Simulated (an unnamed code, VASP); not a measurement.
# Two plane-wave programs on Al4Ni

```xyz
10
Lattice="3.6534 2.1093 3.3990 -3.6534 2.1093 3.3990 0.0000 -4.2186 3.3990" Properties=species:S:1:pos:R:3 pbc="T T T"
Al    0.8886    2.1093    5.9483
Al   -2.2710   -0.2851    5.9483
Al    1.3824   -1.8242    5.9483
Al   -0.8886   -2.1093    4.2488
Al    2.2710    0.2851    4.2488
Al   -1.3824    1.8242    4.2488
Al    0.0000    0.0000    2.5493
Al    0.0000    0.0000    7.6478
Ni    0.0000    0.0000    0.0000
Ni    0.0000    0.0000    5.0985
```

Alike in both runs: functional PBE; k mesh 6 × 6 × 6; occupations gaussian, width 0.1 eV; no spin polarisation.

The unnamed code relaxed the structure, and its values are those at the end. VASP's run is a single point on that final structure, the one shown.

|  | VASP | unnamed code |
| --- | --- | --- |
| version | VASP 6.6.1 | unnamed code |
| potentials or method | VASP PAW PBE potentials, release 64 (Al, Ni) | scalar-relativistic, plane waves, PAW |
| plane-wave cutoff (eV) | 520 | 420 |
| valence electrons in the cell | 44 | 60 |

```csv
,VASP,unnamed code,unnamed code less VASP
gap on the k mesh at the Fermi level (eV),none,none,-
pressure (GPa),0.0,0.0,+0.01
```

A gap of «none» marks a metal or a gap that the smearing closes. With one functional, cell and mesh, what is left measures potentials, basis and numerics. VASP's potentials hold 44 valence electrons a cell and the unnamed code's 60, so a difference there can come from the potentials and not from the codes.

Run times:

- unnamed code: 58 s of wall time on 1 thread of an Intel Xeon Platinum 8375C (Ice Lake), started by `dft run input.yaml --threads 1 --pin off --max-ram 2560MiB --backend cpu --events-out ev --progress --plain --runs-dir out`.

Each time is that of a single run on a shared host, so it is rough. The unnamed code's time covers its whole relaxation, of 6 steps. The unnamed code was a development build. These times show the scale of the cost.
